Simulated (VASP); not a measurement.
# Ag (Im-3m) in VASP: notebook

Ag is run at these levels: LDA; tasks: relaxation of cell and atoms.

Everything below comes from runs of VASP 6.6.1. Logs are shortened: lines on timing, memory, paths and dates and some standing lists are left out, and cuts for length are marked.

### Step 1. The cell of the first run

It takes space group Im-3m (No. 229, cubic). Conventional cell: a = 3.246 Å, b = 3.246 Å, c = 3.246 Å, α = 90.00°, β = 90.00°, γ = 90.00°. Within 3.7 Å of Ag (site symmetry m-3m) lie 14 Ag at 2.81 to 3.25 Å.

This isn't the form of Ag at room conditions, which is fcc.

### Step 2. Relaxation of cell and atoms, LDA

File INCAR:

```
SYSTEM = Ag
PREC = Accurate ; ENCUT = 500
EDIFF = 1E-7 ; ISMEAR = 0
SIGMA = 0.1 ; LREAL = .FALSE.
LASPH = .TRUE. ; NELM = 120
ALGO = Normal ; ISIF = 3
LWAVE = .FALSE. ; LCHARG = .FALSE.
IBRION = 2 ; NSW = 100
EDIFFG = -0.002 ; GGA_COMPAT = .FALSE.
NELMIN = 4
```

File KPOINTS:

```
Automatic mesh
0
G
  14 14 14
  0 0 0
```

File POSCAR:

```
Ag
1.0
   -1.6229757833      1.6229757833      1.6229757833
    1.6229757833     -1.6229757833      1.6229757833
    1.6229757833      1.6229757833     -1.6229757833
Ag
1
Direct
    0.0000000000      0.0000000000      0.0000000000
```

Potentials or basis: VASP PAW LDA potentials, release 64 (Ag).

On the command line:

```console
$ cat potpaw_LDA.64/Ag/POTCAR > POTCAR
$ mpirun -np 1 vasp_std > vasp.out
```

OUTCAR:

```text
SYSTEM = Ag
   PREC = Accurate
   ENCUT = 500
   EDIFF = 1E-7
   ISMEAR = 0
   LREAL = .FALSE.
   LASPH = .TRUE.
   NELM = 120
   ISIF = 3
   IBRION = 2
   NSW = 100
   EDIFFG = -0.002
   NELMIN = 4

 ion  position               nearest neighbor table
   1  0.000  0.000  0.000-

  LATTYP: Found a body centered cubic cell.
 ALAT       =     3.2459515666

  Lattice vectors:

 A1 = (  -1.6229757833,   1.6229757833,   1.6229757833)
 A2 = (   1.6229757833,  -1.6229757833,   1.6229757833)
 A3 = (   1.6229757833,   1.6229757833,  -1.6229757833)

Analysis of symmetry for initial positions (statically):
=====================================================================
 Subroutine PRICEL returns:
 Original cell was already a primitive cell.

 Routine SETGRP: Setting up the symmetry group for a
 body centered cubic supercell.

 Subroutine GETGRP returns: Found 48 space group operations
 (whereof 48 operations were pure point group operations)
 out of a pool of 48 trial point group operations.

The static configuration has the point symmetry O_h .

Analysis of symmetry for dynamics (positions and initial velocities):
=====================================================================
 Subroutine PRICEL returns:
 Original cell was already a primitive cell.

 Routine SETGRP: Setting up the symmetry group for a
 body centered cubic supercell.

 Subroutine GETGRP returns: Found 48 space group operations
 (whereof 48 operations were pure point group operations)
 out of a pool of 48 trial point group operations.

The dynamic configuration has the point symmetry O_h .

 Subroutine INISYM returns: Found 48 space group operations
 (whereof 48 operations are pure point group operations),
 and found     1 'primitive' translations

----------------------------------------------------------------------------------------

                                     Primitive cell

  volume of cell :      17.1000

  direct lattice vectors                    reciprocal lattice vectors
    -1.622975783  1.622975783  1.622975783     0.000000000  0.308076069  0.308076069
[... 95 lines left out ...]
   NELECT =      11.0000    total number of electrons
   NUPDOWN=      -1.0000    fix difference up-down
   EMIN   =  10.00;   EMAX   =-10.00  energy-range for DOS
   EFERMI =   0.00;   METHOD = LEGACY
   ISMEAR =     0;   SIGMA  =   0.10  broadening in eV -4-tet -1-fermi 0-gaus
   EFERMI_NEDOS =   21; number of points for ismear=-14 and -15
   IALGO  =     38    algorithm
   IMIX   =      4    mixing-type and parameters
     AMIX     =   0.40;   BMIX     =  1.00
     AMIX_MAG =   1.60;   BMIX_MAG =  1.00
  volume/ion in A,a.u.               =      17.10       115.40
  Fermi-wavevector in a.u.,A,eV,Ry     =   1.413211  2.670582 27.173086  1.997165
  Thomas-Fermi vector in A             =   2.534880
   LORBIT       =      0    0 simple, 1 ext, 2 COOP (PROOUT), +10 PAW based schemes
   GGA     = CA    functional components
   LHFCALC =     F    Hartree Fock is set to
   AEXX    =    0.0000 exact exchange contribution
   IVDW    =     0    specifies the selected vdW correction
   LEPSILON=     F    determine dielectric tensor
   LRPA    =     F    only Hartree local field effects (RPA)
 conjugate gradient relaxation of ions
 non-spin polarized calculation
 Gauss-broadening in eV      SIGMA  =   0.10
  energy-cutoff  :      500.00
  volume of cell :       17.10
 maximum number of plane-waves:       466
 NGX is ok and might be reduce to    24

--------------------------------------- Ionic step        1  -------------------------------------------

 number of electron      11.0000000 magnetization

 Free energy of the ion-electron system (eV)
  ---------------------------------------------------
  ext. energy  EPLUGINS =         0.00000000
  ---------------------------------------------------
  free energy    TOTEN  =        -3.71227659 eV

  energy without entropy =       -3.70856441  energy(sigma->0) =       -3.71042050

------------------------ aborting loop because EDIFF is reached ----------------------------------------

  FORCE on cell =-STRESS in cart. coord.  units (eV):
  Direction    XX          YY          ZZ          XY          YZ          ZX
  --------------------------------------------------------------------------------------
  -------------------------------------------------------------------------------------
  Total       -0.6867890     -0.6867890     -0.6867890     -0.0000000      0.0000000      0.0000000
  in kB      -64.3484092    -64.3484092    -64.3484092     -0.0000000      0.0000000      0.0000000
  external PRESSURE =     -64.3484092 kB  Pullay stress =       0.0000000 kB
[... 162 lines left out ...]
--------------------------------------- Ionic step        6  -------------------------------------------

 number of electron      11.0000000 magnetization

 Free energy of the ion-electron system (eV)
  ---------------------------------------------------
  ext. energy  EPLUGINS =         0.00000000
  ---------------------------------------------------
  free energy    TOTEN  =        -3.73322013 eV

  energy without entropy =       -3.72950438  energy(sigma->0) =       -3.73136225

 E-fermi :   8.9740     XC(G=0): -12.9154

 val. band max:        8.9576602704   @ k =   0.2857   0.1429   0.0714
 cond. band min:       8.9929165065   @ k =   0.2143   0.2143   0.0714
 fundamental gap:      0.0352562361
 Fermi energy:         8.9739670775

 k-point     1 :       0.0000    0.0000    0.0000
  band No.  band energies     occupation
      1       0.7161      2.00000
      2       3.8387      2.00000
      3       3.8387      2.00000
      4       3.8387      2.00000
      5       5.3318      2.00000
      6       5.3318      2.00000
      7      27.1122      0.00000
      8      27.1122      0.00000
      9      27.1122      0.00000
[... 265 lines left out ...]
 k-point    24 :       0.3571    0.2857    0.0000
  band No.  band energies     occupation
      1       2.8439      2.00000
      2       3.5616      2.00000
      3       4.0265      2.00000
      4       5.3814      2.00000
      5       5.5777      2.00000
      6      12.9191      0.00000
      7      13.9883      0.00000
      8      15.6441      0.00000
      9      23.6911      0.00000

 [... further k-points ...]

------------------------ aborting loop because EDIFF is reached ----------------------------------------

  FORCE on cell =-STRESS in cart. coord.  units (eV):
  Direction    XX          YY          ZZ          XY          YZ          ZX
  --------------------------------------------------------------------------------------
  -------------------------------------------------------------------------------------
  Total       -0.0007529     -0.0007529     -0.0007529      0.0000000      0.0000000      0.0000000
  in kB       -0.0748017     -0.0748017     -0.0748017      0.0000000      0.0000000      0.0000000
  external PRESSURE =      -0.0748017 kB  Pullay stress =       0.0000000 kB
[... 16 lines left out ...]
  FREE ENERGIE OF THE ION-ELECTRON SYSTEM (eV)
  ---------------------------------------------------
  free  energy   TOTEN  =        -3.7332201260 eV

  energy  without entropy=       -3.7295043839  energy(sigma->0) =       -3.73136225

 reached required accuracy - stopping structural energy minimisation
```

OSZICAR:

```text
N       E                     dE             d eps       ncg     rms          rms(c)
DAV:   1     0.425984918833E+02    0.42598E+02   -0.56176E+03  1968   0.107E+03
DAV:   2    -0.362789937825E+01   -0.46226E+02   -0.44118E+02  1918   0.206E+02
DAV:   3    -0.402541079138E+01   -0.39751E+00   -0.39732E+00  2111   0.229E+01
DAV:   4    -0.402638797671E+01   -0.97719E-03   -0.97717E-03  2015   0.107E+00
[... 42 lines left out ...]
DAV:   1    -0.373325391361E+01   -0.35389E-04   -0.62737E-04  1884   0.311E-01    0.375E-02
DAV:   2    -0.373322101040E+01    0.32903E-04   -0.15202E-04  1884   0.135E-01    0.121E-02
DAV:   3    -0.373322033430E+01    0.67611E-06   -0.12298E-06  1963   0.113E-02    0.785E-03
DAV:   4    -0.373322012583E+01    0.20846E-06   -0.27756E-07  1937   0.464E-03    0.336E-04
DAV:   5    -0.373322012604E+01   -0.21009E-09   -0.18276E-09   944   0.486E-04
   6 F= -.37332201E+01 E0= -.37313623E+01  d E =-.438213E-05
```

It took 59 s on 1 thread of Intel Xeon 8259CL, shared host; peak memory 0.15 GiB.

Results:

```
Free energy                           : -3.7332 eV
Relaxed volume                        : 16.13 Å³/atom
Relaxed cell                          : a = 2.757 Å, b = 2.757 Å, c = 2.757 Å, α = 109.47°, β = 109.47°, γ = 109.47°
Space group after relaxing (to 0.1 Å) : Im-3m (No. 229)
Energy gained by relaxing             : 20.9 meV/atom
Ionic steps                           : 6
Pressure after relaxing               : 0.0 GPa
Band gap on the k mesh                : zero (an odd number of electrons rules out a gap without spin polarisation)
```

The path:
| step | energy change (eV) | largest force (eV/Å) | pressure (GPa) | volume (Å³) |
| --- | --- | --- | --- | --- |
| 1 | 0.0000 | 0.0000 | -6.43 | 17.10 |
| 2 | -0.0083 | 0.0000 | 6.38 | 15.46 |
| 3 | -0.0209 | 0.0000 | -0.05 | 16.13 |
| 4 | -0.0209 | 0.0000 | 0.10 | 16.11 |
| 5 | -0.0209 | 0.0000 | -0.05 | 16.13 |
| 6 | -0.0209 | 0.0000 | -0.01 | 16.13 |

Final structure:
```yaml
crystal:
  lattice:
    - [-1.59157, 1.59157, 1.59157]
    - [1.59157, -1.59157, 1.59157]
    - [1.59157, 1.59157, -1.59157]
  atoms:
    - { symbol: Ag, position: [0.00000, 0.00000, 0.00000] }
```

### Step 3. Relaxation of cell and atoms, LDA

This run uses another cell than the first one, of 16.11 Å³/atom.

File INCAR:

```
SYSTEM = Ag
ALGO     = Normal         ! electronic algorithm
EDIFF    = 1E-7           ! SCF threshold, eV
EDIFFG   = -0.001         ! ionic threshold
ENCUT    = 500            ! plane-wave cutoff, eV
GGA      = CA             ! functional
GGA_COMPAT= .FALSE.      
IBRION   = 2              ! ionic algorithm
ISIF     = 3              ! what is computed and relaxed
ISMEAR   = -1             ! smearing method
LASPH    = .TRUE.         ! aspherical terms in the spheres
LCHARG   = .FALSE.        ! write CHGCAR
LREAL    = .FALSE.        ! projectors in reciprocal space
LWAVE    = .FALSE.        ! write WAVECAR
NELM     = 120            ! most SCF steps
NELMIN   = 4            
NSW      = 80             ! ionic steps
PREC     = Accurate       ! precision mode
SIGMA    = 0.15           ! smearing width, eV
```

File KPOINTS:

```
k-points
0
G
  16 16 16
  0 0 0
```

File POSCAR:

```
Ag
1.0
   -1.5909109077      1.5909109077      1.5909109077
    1.5909109077     -1.5909109077      1.5909109077
    1.5909109077      1.5909109077     -1.5909109077
Ag
1
Direct
    0.0000000000      0.0000000000      0.0000000000
```

Potentials or basis: VASP PAW LDA potentials, release 64 (Ag).

On the command line:

```console
$ cat potpaw_LDA.64/Ag/POTCAR > POTCAR
$ mpirun -np 1 vasp_std > vasp.out
```

Run time: 86 s. Hardware: 1 thread of Intel Xeon 8259CL, shared host; peak memory 0.14 GiB.

It converged, with:

- Free energy: -3.7502 eV
- Relaxed volume: 16.14 Å³/atom
- Relaxed cell: a = 2.758 Å, b = 2.758 Å, c = 2.758 Å, α = 109.47°, β = 109.47°, γ = 109.47°
- Space group after relaxing (to 0.1 Å): Im-3m (No. 229)
- Energy gained by relaxing: 0.0 meV/atom
- Ionic steps: 10
- Pressure after relaxing: 0.0 GPa
- Band gap on the k mesh: zero (an odd number of electrons rules out a gap without spin polarisation)

Final structure:
```
CELL_PARAMETERS angstrom
-1.59204 1.59204 1.59204
1.59204 -1.59204 1.59204
1.59204 1.59204 -1.59204
ATOMIC_POSITIONS crystal
Ag 0.00000 0.00000 0.00000
```

Levels at points of the mesh, in eV from the Fermi level:
```
           k point  band 2  band 3  band 4  band 5  band 6  band 7  band 8  band 9
(0.00, 0.00, 0.00)   -5.15   -5.15   -5.15   -3.66   -3.66   18.11   18.11   18.11
(0.50, 0.00, 0.00)   -6.02   -3.72   -3.52   -2.53   -0.28    4.44   13.48   14.83
(0.50, 0.50, 0.50)   -6.75   -2.81   -2.81   -2.81    6.95    6.95    6.95   13.51
```

The gap in the log of VASP goes by the Fermi energy; the results here count the filled bands.